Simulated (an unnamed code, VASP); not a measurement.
**One calculation of Rb, two programs**

```
Rb
1.0
     5.16722    0.00000    0.00000
    -2.58361    4.47494    0.00000
     0.00000    0.00000   16.87614
Rb
4
Direct
  0.00000 0.00000 0.00000
  0.00000 0.00000 0.50000
  0.33333 0.66667 0.25000
  0.66667 0.33333 0.75000
```

Alike in both runs: task single point; functional PBEsol; k mesh 8 × 8 × 3; occupations fermi-dirac, width 0.1 eV; no spin polarisation.

|  | VASP | unnamed code |
| --- | --- | --- |
| version | VASP 6.6.1 | unnamed code |
| potentials or method | VASP PAW PBE potentials, release 64 (Rb_sv) | plane waves (420 eV) with PAW, scalar-relativistic |
| plane-wave cutoff (eV) | 520 | 420 |
| valence electrons in the cell | 36 | 36 |

|  | VASP | unnamed code | unnamed code less VASP |
| --- | --- | --- | --- |
| pressure (GPa) | -0.3 | -0.3 | 0.00 |

VASP's potentials were made for PBE, not for PBEsol, and the unnamed code warns of the same on its side.

Run times:

- unnamed code: 2.9 s of wall time on 2 threads of an Intel Xeon 6975P-C (Granite Rapids).

Each time is that of a single run on a shared host, so it is rough. A run may also have computed things that aren't shown. The unnamed code was a development build. These times show the scale of the cost.
